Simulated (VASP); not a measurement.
# CuSb2 in VASP: a series of runs, part 2 of 2

VASP 6.6.1. Earlier steps stand in the parts before.

### 5 Single point, PBE (volume scaled by 1.100)

File INCAR:

```
SYSTEM = CuSb2
PREC = Accurate ; ENCUT = 520
EDIFF = 1E-7 ; ISMEAR = 0
SIGMA = 0.05 ; LREAL = .False.
LASPH = .True. ; NELM = 60
ALGO = Normal ; ISIF = 2
LWAVE = .False. ; LCHARG = .False.
GGA = PE ; NBANDS = 18
```

File KPOINTS:

```
regular mesh
0
Gamma
  10 10 8
  0 0 0
```

File POSCAR:

```
CuSb2
1.0
    4.1322789877      0.0000000000      0.0000000000
   -2.0661394939      3.5786585789      0.0000000000
    0.0000000000      0.0000000000      5.1949407391
Cu Sb
1 2
Direct
    0.0000000000      0.0000000000      0.0000000000
    0.3333333333      0.6666666667      0.2323463213
    0.6666666667      0.3333333333      0.7676536787
```

Potentials or basis: VASP PAW PBE potentials, release 64 (Cu, Sb).

Command:

```bash
$ cat potpaw_PBE.64/Cu/POTCAR potpaw_PBE.64/Sb/POTCAR > POTCAR
$ mpirun -np 1 vasp_std > vasp.out
```

OUTCAR:

```text
SYSTEM = CuSb2
   PREC = Accurate
   ENCUT = 520
   EDIFF = 1E-7
   ISMEAR = 0
   LREAL = .False.
   LASPH = .True.
   NELM = 60
   ISIF = 2
   GGA = PE

 ion  position               nearest neighbor table
   1  0.000  0.000  0.000-   2 2.67   3 2.67   3 2.67   2 2.67   3 2.67   2 2.67
   2  0.333  0.667  0.232-   1 2.67   1 2.67   1 2.67   3 3.39   3 3.39   3 3.39   3 3.66   3 3.66
                             3 3.66
   3  0.667  0.333  0.768-   1 2.67   1 2.67   1 2.67   2 3.39   2 3.39   2 3.39   2 3.66   2 3.66
                             2 3.66

  LATTYP: Found a hexagonal cell.
 ALAT       =     4.1322789877
 C/A-ratio  =     1.2571611826

  Lattice vectors:

 A1 = (   4.1322789877,   0.0000000000,   0.0000000000)
 A2 = (  -2.0661394939,   3.5786585789,   0.0000000000)
 A3 = (   0.0000000000,   0.0000000000,   5.1949407391)

Analysis of symmetry for initial positions (statically):
=====================================================================
 Subroutine PRICEL returns:
 Original cell was already a primitive cell.

 Routine SETGRP: Setting up the symmetry group for a
 hexagonal supercell.

 Subroutine GETGRP returns: Found 12 space group operations
 (whereof 12 operations were pure point group operations)
 out of a pool of 24 trial point group operations.

The static configuration has the point symmetry D_3d.

Analysis of symmetry for dynamics (positions and initial velocities):
=====================================================================
 Subroutine PRICEL returns:
 Original cell was already a primitive cell.

 Routine SETGRP: Setting up the symmetry group for a
 hexagonal supercell.

 Subroutine GETGRP returns: Found 12 space group operations
 (whereof 12 operations were pure point group operations)
 out of a pool of 24 trial point group operations.

The dynamic configuration has the point symmetry D_3d.

 Subroutine INISYM returns: Found 12 space group operations
 (whereof 12 operations are pure point group operations),
 and found     1 'primitive' translations

----------------------------------------------------------------------------------------

                                     Primitive cell

  volume of cell :      76.8229

  direct lattice vectors                    reciprocal lattice vectors
     4.132278988  0.000000000  0.000000000     0.241997213  0.139717156  0.000000000
    -2.066139494  3.578658579  0.000000000     0.000000000  0.279434313  0.000000000
     0.000000000  0.000000000  5.194940739     0.000000000  0.000000000  0.192494977

  length of vectors
     4.132278988  4.132278988  5.194940739     0.279434313  0.279434313  0.192494977

  position of ions in fractional coordinates (direct lattice)
     0.000000000  0.000000000  0.000000000
     0.333333333  0.666666667  0.232346321
     0.666666667  0.333333333  0.767653679

  ion indices of the primitive-cell ions
   primitive index   ion index
                 1           1
                 2           2
                 3           3

----------------------------------------------------------------------------------------

 KPOINTS: regular mesh

Automatic generation of k-mesh.
 Grid dimensions read from file:
 generate k-points for:   10   10    8

 Generating k-lattice:

  Cartesian coordinates                     Fractional coordinates (reciprocal lattice)
     0.024199721  0.013971716  0.000000000     0.100000000  0.000000000  0.000000000
     0.000000000  0.027943431  0.000000000     0.000000000  0.100000000  0.000000000
     0.000000000  0.000000000  0.024061872     0.000000000  0.000000000  0.125000000

  Length of vectors
     0.027943431  0.027943431  0.024061872

  Shift w.r.t. Gamma in fractional coordinates (k-lattice)
     0.000000000  0.000000000  0.000000000

 Subroutine IBZKPT returns following result:
 ===========================================

 Found     94 irreducible k-points:

 Following reciprocal coordinates:
            Coordinates               Weight
  0.000000  0.000000  0.000000      1.000000
  0.100000  0.000000  0.000000      6.000000
  0.200000  0.000000  0.000000      6.000000
  0.300000  0.000000  0.000000      6.000000
  0.400000  0.000000  0.000000      6.000000
  0.500000  0.000000  0.000000      3.000000
[... 16 lines left out ...]
  0.000000  0.400000  0.125000      6.000000
  0.500000  0.000000  0.125000      6.000000
 [... further k-points ...]
   k-points           NKPTS =     94   k-points in BZ     NKDIM =     94   number of bands    NBANDS=     18
   number of dos      NEDOS =    301   number of ions     NIONS =      3
   total plane-waves  NPLWV =  40960
   dimension x,y,z NGX =    32 NGY =   32 NGZ =   40
   dimension x,y,z NGXF=    64 NGYF=   64 NGZF=   80
   ions per type =               1   2
   NGX,Y,Z   is equivalent  to a cutoff of  12.87, 12.87, 12.80 a.u.
   NGXF,Y,Z  is equivalent  to a cutoff of  25.75, 25.75, 25.60 a.u.
 SYSTEM =  CuSb2
   PREC   = accura    normal or accurate (medium, high low for compatibility)
   ISTART =      0    job   : 0-new  1-cont  2-samecut
   ICHARG =      2    charge: 1-file 2-atom 10-const
   ISPIN  =      1    spin polarized calculation?
   LNONCOLLINEAR =      F non collinear calculations
   LSORBIT =      F    spin-orbit coupling
   LASPH  =      T    aspherical Exc in radial PAW
   ENCUT  =  520.0 eV  38.22 Ry    6.18 a.u.   7.68  7.68  9.66*2*pi/ulx,y,z
   NELM   =     60;   NELMIN=  2; NELMDL= -5     # of ELM steps
   EDIFF  = 0.1E-06   stopping-criterion for ELM
   LREAL  =      F    real-space projection
   EDIFFG = 0.1E-05   stopping-criterion for IOM
   NSW    =      0    number of steps for IOM
   IBRION =     -1    ionic relax: 0-MD 1-quasi-New 2-CG
   NFREE  =      0    steps in history (QN), initial steepest desc. (CG)
   ISIF   =      2    stress and relaxation
   ISYM   =      2    0-nonsym 1-usesym 2-fastsym
   POTIM  = 0.5000    time-step for ionic-motion
   TEBEG  =    0.0;   TEEND  =   0.0 temperature during run
   PSTRESS=    0.0 pullay stress
   NELECT =      21.0000    total number of electrons
   NUPDOWN=      -1.0000    fix difference up-down
   EMIN   =  10.00;   EMAX   =-10.00  energy-range for DOS
   EFERMI =   0.00;   METHOD = LEGACY
   ISMEAR =     0;   SIGMA  =   0.05  broadening in eV -4-tet -1-fermi 0-gaus
   EFERMI_NEDOS =   21; number of points for ismear=-14 and -15
   IALGO  =     38    algorithm
   IMIX   =      4    mixing-type and parameters
     AMIX     =   0.40;   BMIX     =  1.00
     AMIX_MAG =   1.60;   BMIX_MAG =  1.00
  volume/ion in A,a.u.               =      25.61       172.81
  Fermi-wavevector in a.u.,A,eV,Ry     =   1.062473  2.007782 15.358912  1.128848
  Thomas-Fermi vector in A             =   2.197925
   LORBIT       =      0    0 simple, 1 ext, 2 COOP (PROOUT), +10 PAW based schemes
   GGA     = PE    functional components
   LHFCALC =     F    Hartree Fock is set to
   AEXX    =    0.0000 exact exchange contribution
   IVDW    =     0    specifies the selected vdW correction
   LEPSILON=     F    determine dielectric tensor
   LRPA    =     F    only Hartree local field effects (RPA)
 non-spin polarized calculation
 Gauss-broadening in eV      SIGMA  =   0.05
  energy-cutoff  :      520.00
  volume of cell :       76.82
 maximum number of plane-waves:      2101
 NGX is ok and might be reduce to    32
   NGX = 15   NGY = 15   NGZ = 19

 number of electron      20.9999995 magnetization

 Free energy of the ion-electron system (eV)
  ---------------------------------------------------
  ext. energy  EPLUGINS =         0.00000000
  ---------------------------------------------------
  free energy    TOTEN  =       -11.66374248 eV

  energy without entropy =      -11.66153935  energy(sigma->0) =      -11.66264092

 E-fermi :   6.4190     XC(G=0):  -9.7997

 val. band max:        6.4176617844   @ k =   0.0000   0.0000   0.5000
 cond. band min:       6.4221142925   @ k =  -0.1000   0.5000   0.2500
 fundamental gap:      0.0044525081
 Fermi energy:         6.4190247497

 k-point     1 :       0.0000    0.0000    0.0000
  band No.  band energies     occupation
      1      -5.3341      2.00000
      2      -1.2199      2.00000
      3       1.7561      2.00000
      4       2.2676      2.00000
      5       2.2676      2.00000
      6       3.0186      2.00000
[... 10 lines left out ...]
     17      12.8013      0.00000
     18      15.4966      0.00000
[... 463 lines left out ...]
 k-point    24 :       0.5000    0.0000    0.1250
  band No.  band energies     occupation
      1      -3.3138      2.00000
      2      -2.4760      2.00000
      3       1.5246      2.00000
      4       2.6193      2.00000
      5       2.7432      2.00000
      6       3.0266      2.00000
[... 10 lines left out ...]
     17      13.8241      0.00000
     18      17.2900      0.00000

 [... further k-points ...]
[... 5 lines left out ...]
  --------------------------------------------------------------------------------------
  -------------------------------------------------------------------------------------
  Total       -1.1811699     -1.1811699     -1.1834504      0.0000000      0.0000000     -0.0000000
  in kB      -24.6338589    -24.6338589    -24.6814194      0.0000000      0.0000000     -0.0000000
  external PRESSURE =     -24.6497124 kB  Pullay stress =       0.0000000 kB

 VOLUME and BASIS-vectors are now :
 -----------------------------------------------------------------------------
  energy-cutoff  :      520.00
  volume of cell :       76.82
      direct lattice vectors                 reciprocal lattice vectors
     4.132278988  0.000000000  0.000000000     0.241997213  0.139717156  0.000000000
    -2.066139494  3.578658579  0.000000000     0.000000000  0.279434313  0.000000000
     0.000000000  0.000000000  5.194940739     0.000000000  0.000000000  0.192494977

 POSITION                                       TOTAL-FORCE (eV/Angst)
 -----------------------------------------------------------------------------------
      0.00000      0.00000      0.00000         0.000000      0.000000      0.000000
     -0.00000      2.38577      1.20703         0.000000     -0.000000      0.016137
      2.06614      1.19289      3.98792        -0.000000      0.000000     -0.016137
 -----------------------------------------------------------------------------------
    total drift:                                0.000000     -0.000000      0.000000

  FREE ENERGIE OF THE ION-ELECTRON SYSTEM (eV)
  ---------------------------------------------------
  free  energy   TOTEN  =       -11.6637424815 eV

  energy  without entropy=      -11.6615393504  energy(sigma->0) =      -11.66264092
```

stdout:

```text
POSCAR found type information on POSCAR CuSb
 POSCAR found :  2 types and       3 ions
 scaLAPACK will be used
 LDA part: xc-table for (Slater+PW92), standard interpolation
 POSCAR, INCAR and KPOINTS ok, starting setup
 FFT: planning ... GRIDC
 FFT: planning ... GRID_SOFT
 FFT: planning ... GRID
 WAVECAR not read
 entering main loop
```

Run time: 81 s. Hardware: 1 thread of Oxide Virtual Turin-like, shared host; peak memory 0.25 GiB.

What came out:

```yaml
Free_energy: -11.6637 eV
Pressure: -2.5 GPa
Largest_force: 0.016 eV/Å
```

Forces on the atoms (eV/Å):
```
Cu   0.000  0.000  0.000
Sb   0.000  0.000  0.016
Sb   0.000  0.000 -0.016
```

Caveat: spin-orbit coupling is left out, which moves the levels of the heavy elements.

### 6 Single point, PBE (atom 1 (Cu) moved 0.02 Å along x)

File INCAR:

```
  PREC = Accurate
  ENCUT = 520
  EDIFF = 1E-6
  ISMEAR = 0
  SIGMA = 0.05
  LREAL = False
  LASPH = True
  NELM = 80
  ALGO = Normal
  ISIF = 2
  LWAVE = False
  LCHARG = True
  GGA = PE
  LELF = True
  LVHAR = True
  NBANDS = 18
```

File KPOINTS:

```
regular mesh
0
Gamma
  10 10 8
```

File POSCAR:

```
CuSb2
1.0
    4.0319689635      0.0000000000      0.0000000000
   -2.0159844818      3.4917875497      0.0000000000
    0.0000000000      0.0000000000      4.9605841529
Cu Sb
1 2
Direct
    0.0049603556      0.0000000000      0.0000000000
    0.3333333333      0.6666666667      0.2588614725
    0.6666666667      0.3333333333      0.7411385275
```

Potentials or basis: VASP PAW PBE potentials, release 64 (Cu, Sb).

Command:

```bash
$ cat potpaw_PBE.64/Cu/POTCAR potpaw_PBE.64/Sb/POTCAR > POTCAR
$ mpirun -np 1 vasp_std > vasp.out
```

Wall time 4 min (1 thread of Oxide Virtual Turin-like, shared host); peak memory 0.37 GiB.

It converged, with:

* Free energy: -11.7360 eV
* Pressure: -0.1 GPa
* Largest force: 0.123 eV/Å

Forces on the atoms (eV/Å):
```
Cu  -0.123  0.000  0.000
Sb   0.062 -0.002  0.026
Sb   0.062  0.002 -0.026
```

Levels at points of the mesh, in eV from the Fermi level:
| k point | band 9 | band 10 | band 11 | band 12 | band 13 | band 14 |
| --- | --- | --- | --- | --- | --- | --- |
| (0.00, 0.00, 0.00) | 0.88 | 0.88 | 1.23 | 1.23 | 3.44 | 4.51 |
| (0.50, 0.00, 0.00) | -2.29 | -2.27 | -1.68 | 0.14 | 3.01 | 3.26 |
| (0.00, 0.50, 0.00) | -2.29 | -2.27 | -1.68 | 0.14 | 3.01 | 3.26 |
| (0.00, 0.00, 0.50) | 0.59 | 0.63 | 0.63 | 2.04 | 2.04 | 4.92 |
| (0.50, 0.00, 0.50) | -3.09 | -1.06 | 0.45 | 1.06 | 1.32 | 5.75 |
| (0.00, 0.50, 0.50) | -3.09 | -1.06 | 0.45 | 1.06 | 1.32 | 5.75 |

Caveat: the cell differs from its parent crystal (atom 1 (Cu) moved 0.02 Å along x); spin-orbit coupling is left out, which moves the levels of the heavy elements.

### 7 The runs side by side

| cell | k mesh | gap on the mesh (eV) | pressure (GPa) | largest force (eV/Å) |
| --- | --- | --- | --- | --- |
| a = 4.081, b = 4.081, c = 5.035 Å, angles 90.0, 90.0, 120.0°, 3 atoms | 10 × 10 × 8 | none | -1.4 | 0.02 |
| a = 4.020, b = 4.020, c = 4.984 Å, angles 90.0, 90.0, 120.0°, 3 atoms | 12 × 12 × 6 | none | -0.1 | 0.02 |
| a = 4.111, b = 4.111, c = 5.105 Å, angles 90.0, 90.0, 120.0°, 3 atoms | 10 × 10 × 8 | none | -2.2 | 0.02 |
| a = 4.132, b = 4.132, c = 5.195 Å, angles 90.0, 90.0, 120.0°, 3 atoms | 10 × 10 × 8 | none | -2.5 | 0.02 |
| a = 4.032, b = 4.032, c = 4.961 Å, angles 90.0, 90.0, 120.0°, 3 atoms | 10 × 10 × 8 | none | -0.1 | 0.12 |

Alike in all rows: task single point; level PBE; potentials or basis VASP PAW PBE potentials, release 64 (Cu, Sb); no spin polarisation; cutoff (eV) 520; smearing gaussian 0.05 eV.

Caveats: spin-orbit coupling is left out, which moves the levels of the heavy elements.

Total energies depend on the potentials used, so only differences within one code and one set of settings carry meaning.
